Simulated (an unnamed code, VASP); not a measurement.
One calculation of ScAl2Sb2As, two programs

```
Sc Al Sb As
1.0
     3.91986   -4.84615    0.00000
     3.91986    4.84615    0.00000
     0.00000    0.00000    4.10729
Sc Al Sb As
1 2 2 1
Cartesian
  0.0000 0.0000 0.0000
  1.9599 -2.4231 2.0536
  1.9599 2.4231 2.0536
  3.9199 -2.0378 0.0000
  3.9199 2.0378 0.0000
  3.9199 0.0000 2.0536
```

Change from the starting cell: species swapped into the CeB2Ru2Rh type (Cmmm, No. 65).

Alike in both runs: functional PBE; k mesh 6 × 6 × 10; occupations gaussian, width 0.1 eV; no spin polarisation.

The unnamed code relaxed the structure, and its values are those at the end. VASP's run is a single point on that final structure, the one shown.

|  | VASP | unnamed code |
| --- | --- | --- |
| version | VASP 6.6.1 | unnamed code |
| potentials or method | VASP PAW PBE potentials, release 64 (Sc_sv, Al, Sb, As) | scalar-relativistic, plane waves, PAW |
| plane-wave cutoff (eV) | 520 | 420 |
| valence electrons in the cell | 32 | 62 |

|  | VASP | unnamed code | unnamed code less VASP |
| --- | --- | --- | --- |
| gap on the k mesh at the Fermi level (eV) | none | none | - |
| pressure (GPa) | 0.1 | 0.0 | -0.09 |

A gap of «none» marks a metal or a gap that the smearing closes. VASP's potentials hold 32 valence electrons a cell and the unnamed code's 62, so a difference there can come from the potentials and not from the codes.

Spin-orbit coupling is off throughout.

How long it took:

- unnamed code: 89 s of wall time on 1 thread of an Intel Xeon Gold 6455B (Sapphire Rapids), started by `dft run input.yaml --threads 1 --pin off --max-ram 2560MiB --backend cpu --events-out ev --progress --plain --runs-dir out`.

Each time is that of a single run on a shared host, so it is rough. The unnamed code's time covers its whole relaxation, of 5 steps. The unnamed code was a development build.
